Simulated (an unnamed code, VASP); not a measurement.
Ti2Al: VASP beside the unnamed code

```
Ti Al
1.0
     0.00000    3.71377    3.71377
     3.71377    0.00000    3.71377
     3.71377    3.71377    0.00000
Ti Al
4 2
Direct
  0.62500 0.62500 0.62500
  0.12500 0.62500 0.62500
  0.62500 0.12500 0.62500
  0.62500 0.62500 0.12500
  0.00000 0.00000 0.00000
  0.25000 0.25000 0.25000
```

Change from the starting cell: species swapped into the ErAl2 type (Fd-3m, No. 227).

Alike in both runs: functional PBE; k mesh 4 × 4 × 4; occupations gaussian, width 0.1 eV; no spin polarisation.

The unnamed code relaxed the structure, and its values are those at the end. VASP's run is a single point on that final structure, the one shown.

|  | VASP | unnamed code |
| --- | --- | --- |
| version | VASP 6.6.1 | unnamed code |
| potentials or method | VASP PAW PBE potentials, release 64 (Ti_sv, Al) | scalar-relativistic, plane waves, PAW |
| plane-wave cutoff (eV) | 520 | 420 |
| valence electrons in the cell | 54 | 54 |

The unnamed code gave:

* gap on the k mesh at the Fermi level (eV): none
* pressure (GPa): 0.3

**Question.** What did VASP give for the same quantities?

**Answer.** gap on the k mesh at the Fermi level (eV): none; pressure (GPa): 0.2.

A gap of «none» marks a metal or a gap that the smearing closes.

The k mesh is coarse, so the values compare programs but aren't converged.

Run times:

- unnamed code: 16 s of wall time on 1 thread of an Intel Xeon at 2.5 GHz (Skylake/Cascade Lake), started by `dft run input.yaml --threads 1 --pin off --max-ram 2560MiB --backend cpu --events-out ev --progress --plain --runs-dir out`.

Each run was timed once on a host shared with other jobs, which can slow it. The unnamed code's time covers its whole relaxation, of 3 steps. The unnamed code was a development build. These times show the scale of the cost.
